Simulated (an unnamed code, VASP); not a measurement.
**One calculation of FeCo3, two programs**

```
CELL_PARAMETERS angstrom
2.47504 0.00000 0.00000
-1.23752 2.14345 0.00000
0.00000 0.00000 8.05219
ATOMIC_POSITIONS crystal
Fe 0.66667 0.33333 0.00000
Co 0.33333 0.66667 0.75000
Co 0.33333 0.66667 0.25000
Co 0.66667 0.33333 0.50000
```

Alike in both runs: task single point; functional PBE; k mesh 6 × 6 × 2; occupations gaussian, width 0.1 eV; collinear spin.

|  | VASP | unnamed code |
| --- | --- | --- |
| version | VASP 6.6.1 | unnamed code |
| potentials or method | VASP PAW PBE potentials, release 64 (Fe_sv, Co_sv) | scalar-relativistic, plane waves, PAW |
| plane-wave cutoff (eV) | 690 | 420 |
| valence electrons in the cell | 67 | 67 |

VASP gave:

| Item | Value |
| --- | --- |
| gap on the k mesh at the Fermi level (eV) | none |
| pressure (GPa) | 5.5 |
| traceless stress, the component that is largest in VASP (GPa) | 2.20 |
| rms of the force components (eV/Å) | 0.194 |
| net moment per atom (μB) | 1.73 |
| size of the moment on the site where the two differ most (μB) | 2.18 |

**Question.** Which values does the unnamed code return?

**Answer.** gap on the k mesh at the Fermi level (eV): none; pressure (GPa): 6.9; traceless stress, the component that is largest in VASP (GPa): 2.20; rms of the force components (eV/Å): 0.197; net moment per atom (μB): 1.73; size of the moment on the site where the two differ most (μB): 2.22.

Site moments also hang on the region over which each program counts them. Atom by atom the forces differ by 0.003 eV/Å (rms over components). A gap of «none» marks a metal or a gap that the smearing closes.

The k mesh is coarse, so the values compare programs but aren't converged.

Time and hardware:

- unnamed code: 1.5 s of wall time on 4 threads of an Intel Xeon 6975P-C (Granite Rapids), started by `dft run input.yaml --threads 4 --pin off --max-ram 8192MiB --backend cpu --events-out ev --progress --plain --runs-dir out`.

Each run was timed once on a host shared with other jobs, which can slow it. A time includes anything else that the run computed. The unnamed code was a development build. These times show the scale of the cost.
